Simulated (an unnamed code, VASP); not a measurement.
W in VASP and in the unnamed code

```
CELL_PARAMETERS angstrom
-1.55522 1.47727 1.51693
1.60753 -1.61470 1.70667
1.54760 1.60708 -1.65436
ATOMIC_POSITIONS crystal
W 0.00000 0.00000 0.00000
```

Change from the starting cell: cell sheared at random, sigma 0.03, atoms nudged by 0.01 Å.

Alike in both runs: task single point; functional PBEsol; k mesh 16 × 16 × 16; occupations gaussian, width 0.15 eV; no spin polarisation.

|  | VASP | unnamed code |
| --- | --- | --- |
| version | VASP 6.6.1 | unnamed code |
| potentials or method | VASP PAW PBE potentials, release 64 (W_sv) | scalar-relativistic, plane waves, PAW |
| plane-wave cutoff (eV) | 520 | 420 |
| valence electrons in the cell | 14 | 14 |

The unnamed code gave:

| Item | Value |
| --- | --- |
| gap on the k mesh at the Fermi level (eV) | none |
| pressure (GPa) | 2.6 |
| traceless stress, the component that is largest in VASP (GPa) | 13.14 |

Task: Which values does VASP return?

Result: gap on the k mesh at the Fermi level (eV): none; pressure (GPa): 3.4; traceless stress, the component that is largest in VASP (GPa): 13.39.

VASP's potentials were made for PBE, not for PBEsol. A gap of «none» marks a metal or a gap that the smearing closes. With one functional, cell and mesh, what is left measures potentials, basis and numerics.

Neither program's run includes spin-orbit coupling.

How long it took:

- unnamed code: 5.3 s of wall time on 2 threads of an Intel Xeon 6975P-C (Granite Rapids), started by `dft run input.yaml --threads 2 --pin off --max-ram 5120MiB --backend cpu --events-out ev --progress --plain --runs-dir out`.

Each run was timed once on a host shared with other jobs, which can slow it. A run may also have computed things that aren't shown. The unnamed code was a development build.
